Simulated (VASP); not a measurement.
# TiNi (P1) in VASP: single point with PBEsol

Aim: the single point of TiNi with PBEsol.

Program: VASP 6.6.1. These are calculated values, not measurements. Logs are shortened: lines on timing, memory, paths and dates and some standing lists are left out, and cuts for length are marked.

### Step 1. The cell of the first run

The typed cell holds 4 atoms: a = 4.086 Å, b = 2.856 Å, c = 4.587 Å, α = 90.00°, β = 90.00°, γ = 90.00°.

### Step 2. Single point, PBEsol, collinear spin, ferromagnetic start (atoms moved at random)

INCAR reads:

```
PREC = Accurate ; ENCUT = 520
EDIFF = 1E-7 ; ISMEAR = -1
SIGMA = 0.05 ; LREAL = False
LASPH = True ; NELM = 150
ALGO = Normal ; ISIF = 2
LWAVE = False ; LCHARG = False
ISPIN = 2 ; MAGMOM = 1 1 1 1
LORBIT = 11 ; LMAXMIX = 4
GGA = PS ; NBANDS = 34
```

KPOINTS reads:

```
regular mesh
0
Gamma
  7 9 6
```

POSCAR reads:

```
TiNi
1.0
    4.0860423500      0.0000000000      0.0000000000
    0.0000000000      2.8562042400      0.0000000000
    0.0000000000      0.0000000000      4.5867576300
Ni Ti
2 2
Direct
    0.7505100000     -0.0082190000      0.8225210000
    0.2510220000     -0.0062090000      0.1747580000
    0.7545630000      0.4954360000      0.2787390000
    0.2496620000      0.4812260000      0.7181270000
```

Potentials or basis: VASP PAW PBE potentials, release 64 (Ni, Ti_sv).

On the command line:

```bash
cat potpaw_PBE.64/Ni/POTCAR potpaw_PBE.64/Ti_sv/POTCAR > POTCAR
mpirun -np 1 vasp_std > vasp.out
```

OUTCAR:

```text
PREC = Accurate
   ENCUT = 520
   EDIFF = 1E-7
   ISMEAR = -1
   LREAL = False
   LASPH = True
   NELM = 150
   ISIF = 2
   ISPIN = 2
   LORBIT = 11
   GGA = PS

 ion  position               nearest neighbor table
   1  0.751  0.992  0.823-   4 2.52   4 2.52   3 2.53   3 2.54   4 2.55   4 2.56   2 2.60   2 2.61
                             3 2.87   3 2.88
   2  0.251  0.994  0.175-   4 2.51   3 2.52   3 2.53   3 2.55   3 2.55   4 2.56   1 2.60   1 2.61
                             4 2.85   4 2.89
   3  0.755  0.495  0.279-   2 2.52   1 2.53   2 2.53   1 2.54   2 2.55   2 2.55   4 2.86   1 2.87
                             1 2.88   4 2.88
   4  0.250  0.481  0.718-   2 2.51   1 2.52   1 2.52   1 2.55   2 2.56   1 2.56   2 2.85   3 2.86
                             3 2.88   2 2.89

  LATTYP: Found a simple orthorhombic cell.
 ALAT       =     2.8562042400
 B/A-ratio  =     1.4305847925
 C/A-ratio  =     1.6058927320

  Lattice vectors:

 A1 = (   0.0000000000,  -2.8562042400,   0.0000000000)
 A2 = (   4.0860423500,   0.0000000000,   0.0000000000)
 A3 = (   0.0000000000,   0.0000000000,   4.5867576300)

Analysis of symmetry for initial positions (statically):
=====================================================================
 Subroutine PRICEL returns:
 Original cell was already a primitive cell.

 Routine SETGRP: Setting up the symmetry group for a
 simple orthorhombic supercell.

 Subroutine GETGRP returns: Found  1 space group operations
 (whereof  1 operations were pure point group operations)
 out of a pool of  8 trial point group operations.

The static configuration has the point symmetry C_1 .

Analysis of symmetry for dynamics (positions and initial velocities):
=====================================================================
 Subroutine PRICEL returns:
 Original cell was already a primitive cell.

 Routine SETGRP: Setting up the symmetry group for a
 simple orthorhombic supercell.

 Subroutine GETGRP returns: Found  1 space group operations
 (whereof  1 operations were pure point group operations)
 out of a pool of  8 trial point group operations.

The dynamic configuration has the point symmetry C_1 .

Analysis of structural, dynamic, and magnetic symmetry:
=====================================================================
 Subroutine PRICEL returns:
 Original cell was already a primitive cell.

 Routine SETGRP: Setting up the symmetry group for a
[... 135 lines left out ...]
   GGA     = PS    functional components
   LHFCALC =     F    Hartree Fock is set to
   AEXX    =    0.0000 exact exchange contribution
   IVDW    =     0    specifies the selected vdW correction
   LEPSILON=     F    determine dielectric tensor
   LRPA    =     F    only Hartree local field effects (RPA)
 spin polarized calculation
  energy-cutoff  :      520.00
  volume of cell :       53.53
 maximum number of plane-waves:      1457
   NGX = 15   NGY = 11   NGZ = 17

 number of electron      44.0000014 magnetization      -0.0000968

 number of electron      44.0000014 magnetization       0.0000132

 Free energy of the ion-electron system (eV)
  ---------------------------------------------------
  ext. energy  EPLUGINS =         0.00000000
  ---------------------------------------------------
  free energy    TOTEN  =       -30.52254936 eV

  energy without entropy =      -30.48631900  energy(sigma->0) =      -30.50443418

 E-fermi :   9.2801     XC(G=0): -12.6262

 val. band max:        9.2798435275   @ k =   0.0000   0.4444   0.0000
 cond. band min:       9.2845861191   @ k =   0.4286   0.0000  -0.3333
 fundamental gap:      0.0047425916
 Fermi energy:         9.2801211470

 spin component 1

 k-point     1 :       0.0000    0.0000    0.0000
  band No.  band energies     occupation
      1     -47.5149      1.00000
      2     -47.4563      1.00000
      3     -23.9625      1.00000
      4     -23.9504      1.00000
      5     -23.7398      1.00000
      6     -23.7047      1.00000
[... 877 lines left out ...]
     33      16.9440      0.00000
     34      17.6851      0.00000

 [... further k-points ...]

 spin component 2

 k-point     1 :       0.0000    0.0000    0.0000
  band No.  band energies     occupation
      1     -47.5149      1.00000
      2     -47.4563      1.00000
      3     -23.9624      1.00000
      4     -23.9504      1.00000
      5     -23.7398      1.00000
      6     -23.7047      1.00000
[... 877 lines left out ...]
     33      16.9440      0.00000
     34      17.6851      0.00000

 [... further k-points ...]

------------------------ aborting loop because EDIFF is reached ----------------------------------------

  FORCE on cell =-STRESS in cart. coord.  units (eV):
  Direction    XX          YY          ZZ          XY          YZ          ZX
  --------------------------------------------------------------------------------------
  -------------------------------------------------------------------------------------
  Total       -0.9938465     -1.3733753     -1.0175714      0.0008103     -0.2455197     -0.0174500
  in kB      -29.7462319    -41.1056857    -30.4563300      0.0242517     -7.3485067     -0.5222843
  external PRESSURE =     -33.7694159 kB  Pullay stress =       0.0000000 kB

 VOLUME and BASIS-vectors are now :
 -----------------------------------------------------------------------------
  energy-cutoff  :      520.00
  volume of cell :       53.53
      direct lattice vectors                 reciprocal lattice vectors
     4.086042350  0.000000000  0.000000000     0.244735594  0.000000000  0.000000000
     0.000000000  2.856204240  0.000000000     0.000000000  0.350115018  0.000000000
     0.000000000  0.000000000  4.586757630     0.000000000  0.000000000  0.218018932

 POSITION                                       TOTAL-FORCE (eV/Angst)
 -----------------------------------------------------------------------------------
      3.06662      2.83273      3.77270        -0.001569     -0.056300     -0.148966
      1.02569      2.83847      0.80157         0.042923     -0.044176      0.145223
      3.08318      1.41507      1.27851        -0.103488      0.008681     -0.275482
      1.02013      1.37448      3.29387         0.062134      0.091796      0.279225
 -----------------------------------------------------------------------------------
    total drift:                               -0.000563      0.000138     -0.000055

  FREE ENERGIE OF THE ION-ELECTRON SYSTEM (eV)
  ---------------------------------------------------
  free  energy   TOTEN  =       -30.5225493617 eV

  energy  without entropy=      -30.4863189983  energy(sigma->0) =      -30.50443418

 total charge

# of ion       s       p       d       tot
------------------------------------------
    1        0.581   0.522   8.314   9.417
    2        0.581   0.522   8.314   9.417
    3        2.241   6.160   1.879  10.280
    4        2.241   6.160   1.879  10.280
--------------------------------------------------
tot          5.645  13.364  20.385  39.394

 magnetization (x)

# of ion       s       p       d       tot
------------------------------------------
    1        0.000  -0.000   0.000   0.000
    2        0.000  -0.000   0.000   0.000
    3        0.000  -0.000   0.000   0.000
    4       -0.000  -0.000   0.000   0.000
--------------------------------------------------
tot          0.000  -0.000   0.000   0.000
```

OSZICAR:

```text
N       E                     dE             d eps       ncg     rms          rms(c)
DAV:   1     0.439609201863E+03    0.43961E+03   -0.20530E+04 26024   0.174E+03
DAV:   2     0.158827171717E+02   -0.42373E+03   -0.40780E+03 25956   0.440E+02
DAV:   3    -0.314318584848E+02   -0.47315E+02   -0.45528E+02 38634   0.141E+02
[... 12 lines left out ...]
DAV:  16    -0.305225497208E+02    0.15062E-03   -0.28127E-04 39548   0.176E-01    0.225E-02
DAV:  17    -0.305225503684E+02   -0.64765E-06   -0.29151E-05 28212   0.454E-02    0.123E-02
DAV:  18    -0.305225497562E+02    0.61218E-06   -0.19040E-06 35202   0.144E-02    0.849E-03
DAV:  19    -0.305225494740E+02    0.28222E-06   -0.34907E-07 23850   0.748E-03    0.446E-03
DAV:  20    -0.305225493469E+02    0.12710E-06   -0.23826E-07 20674   0.527E-03    0.998E-04
DAV:  21    -0.305225493617E+02   -0.14763E-07   -0.61334E-08 16006   0.206E-03
   1 F= -.30522549E+02 E0= -.30504434E+02  d E =-.362304E-01  mag=     0.0000
```

stdout:

```text
POSCAR found type information on POSCAR NiTi
 POSCAR found :  2 types and       4 ions
 scaLAPACK will be used
 -----------------------------------------------------------------------------
|                                                                             |
|                                                                             |
|     You enforced a specific xc type in the INCAR file but a different       |
|     I HOPE YOU KNOW WHAT YOU ARE DOING!                                     |
|                                                                             |
 -----------------------------------------------------------------------------

 LDA part: xc-table for (Slater+PW92), standard interpolation
 POSCAR, INCAR and KPOINTS ok, starting setup
 FFT: planning ... GRIDC
 FFT: planning ... GRID_SOFT
 FFT: planning ... GRID
 WAVECAR not read
 entering main loop
```

Wall time 13 min (1 thread of Oxide Virtual Turin-like, shared host); peak memory 0.52 GiB.

What came out:

| Item | Value |
| --- | --- |
| Free energy | -30.5225 eV |
| Pressure | -3.4 GPa |
| Largest force | 0.300 eV/Å |
| Band gap on the k mesh | zero (filled and empty bands overlap) |
| Net moment | 0.00 μB per cell |
| Valence electrons inside the program's atomic spheres | Ni 9.42; Ti 10.28 |

Forces in eV/Å, atoms in the order of the input:
```
Ni  -0.002 -0.056 -0.149
Ni   0.043 -0.044  0.145
Ti  -0.103  0.009 -0.275
Ti   0.062  0.092  0.279
```

Stress tensor (GPa, compression positive):
```
-2.97  0.00 -0.05
 0.00 -4.11 -0.73
-0.05 -0.73 -3.05
```

Caveat: the cell differs from its parent crystal (atoms moved at random); the cell stands under tension; the PAW data sets were made with another functional, which shifts forces and pressure a little.
